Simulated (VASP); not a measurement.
Write the native input for VASP 6.6.1 that does the following.

- Task: single point
- Functional: PBE
- Potentials or basis: VASP PAW PBE potentials, release 64 (Al, B, N)
- Cutoff: 520 eV
- k mesh: 6 × 6 × 6
- Occupations: gaussian, width 0.1 eV
- Spin: collinear spin, ferromagnetic start
- Starting moments: [0.0, 0.0, 0.0, 0.0, 1.0] μB
- Dipole correction: no
- Further INCAR settings: ALGO = Normal; EDIFF = 1e-07; NBANDS = 20

The structure of Al2B2N lies in POSCAR:

```
Al2B2N
1.0
   -2.3431062800      2.3431062800      2.9801031000
    2.3431062800     -2.3431062800      2.9801031000
    2.3431062800      2.3431062800     -2.9801031000
Al B N
2 2 1
Direct
    0.7500000000      0.2500000000      0.5000000000
    0.2500000000      0.7500000000      0.5000000000
    0.1650185000      0.1650185000      0.0000000000
    0.8349815000      0.8349815000      0.0000000000
    0.5000000000      0.5000000000      0.0000000000
```

The cell was generated, and may not be a known phase.

The input as run:

INCAR

```
ALGO = Normal
EDIFF = 1E-7
ENCUT = 520
GGA = PE
ISIF = 2
ISMEAR = 0
ISPIN = 2
LASPH = T
LCHARG = F
LORBIT = 11
LREAL = F
LWAVE = F
MAGMOM = 0 0 0 0 1
NBANDS = 20
NELM = 150
PREC = Accurate
SIGMA = 0.1
```

KPOINTS

```
k-points
0
Gamma
  6 6 6
```

Potentials or basis: VASP PAW PBE potentials, release 64 (Al, B, N).

The run is started by

```bash
$ cat potpaw_PBE.64/Al/POTCAR potpaw_PBE.64/B/POTCAR potpaw_PBE.64/N/POTCAR > POTCAR
$ mpirun -np 1 vasp_std > vasp.out
```

Results of the run:

The pressure is -20.4 GPa and the largest force is 0.088 eV/Å. The net moment is 0.00 μB per cell. The valence electrons inside the program's atomic spheres are Al 0.69; B 1.59; N 3.42.

Caveat: the stress differs along the axes, from -30 to -16 GPa.

Wall time 53 s on 1 thread of AMD EPYC 9R45 96-Core Processor (Zen 5), on a shared host, peak memory 0.23 GiB.
